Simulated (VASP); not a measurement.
A run of VASP 6.6.1 is set up as follows.

File INCAR:

```
SYSTEM = TiN
  PREC = Accurate
  ENCUT = 520
  EDIFF = 1E-6
  ISMEAR = 1
  SIGMA = 0.1
  LREAL = .FALSE.
  LASPH = .TRUE.
  NELM = 120
  ALGO = Normal
  ISIF = 2
  LWAVE = .FALSE.
  LCHARG = .FALSE.
  LDIPOL = .TRUE.
  IDIPOL = 3
  DIPOL = 0.5 0.5 0.680
  GGA = PE
  IVDW = 12
  NBANDS = 82
  GGA_COMPAT = .FALSE.
  NELMDL = -8
```

KPOINTS

```
regular mesh
0
G
  6 6 1
  0 0 0
```

File POSCAR:

```
TiN
1.0
    0.0000000290      6.2309513820      0.0000000000
   -5.3961622011     -3.1154756659      0.0000000000
    0.0000000000      0.0000000000     25.1717616246
Ti N
8 8
Direct
    0.3333333333      0.3333333333      0.6136309702
    0.3323796440      0.8392476036      0.6154875465
    0.8402012930      0.3342870227      0.6154875465
    0.8274190630      0.8264653737      0.6154875465
    0.6663788393      0.4980642288      0.7141875325
    0.6666666667      1.0000000000      0.7146647419
    0.1686024379      0.5016479438      0.7141875325
    0.1650187228      1.0002878274      0.7141875325
    0.4948370914      0.6673546419      0.6510365171
    0.5058508839      0.1718295753      0.6510365171
    0.0000000000      0.6666666667      0.6511608595
   -0.0006879753      0.1608157828      0.6510365171
    0.8328545771      0.8322667199      0.7415250982
    0.8343999467      0.3339211905      0.7415250982
    0.3327454762      0.8338120896      0.7415250982
    0.3333333333      0.3333333333      0.7413176848
```

Potentials or basis: VASP PAW PBE potentials, release 64 (Ti_sv, N).

Run with:

```bash
$ cat potpaw_PBE.64/Ti_sv/POTCAR potpaw_PBE.64/N/POTCAR > POTCAR
$ mpirun -np 1 vasp_std > vasp.out
```

Q: What does it give for the dispersion energy per atom?

A: -0.247 eV.

Q: Predict the largest force.

A: 0.923 eV/Å.

Q: Predict the band gap on the k mesh.

A: 0.10 eV.

Forces in eV/Å, atoms in the order of the input:
```
Ti   0.000  0.000  0.923
Ti   0.120  0.201  0.558
Ti   0.114 -0.204  0.558
Ti  -0.234  0.003  0.558
Ti   0.019 -0.022 -0.093
Ti   0.000  0.000 -0.124
Ti   0.010  0.028 -0.093
Ti  -0.029 -0.005 -0.093
N    0.103  0.165 -0.730
N    0.092 -0.172 -0.730
N    0.000  0.000 -0.623
N   -0.195  0.007 -0.730
N    0.000 -0.030  0.143
N    0.026  0.015  0.143
N   -0.025  0.015  0.143
N    0.000  0.000  0.195
```

Time and hardware: the PBE+D3(BJ) single point behind this (16 atoms in its input) took 55 min on one MPI rank of Intel Xeon 8259CL. The host was shared with other jobs, which can slow a run.
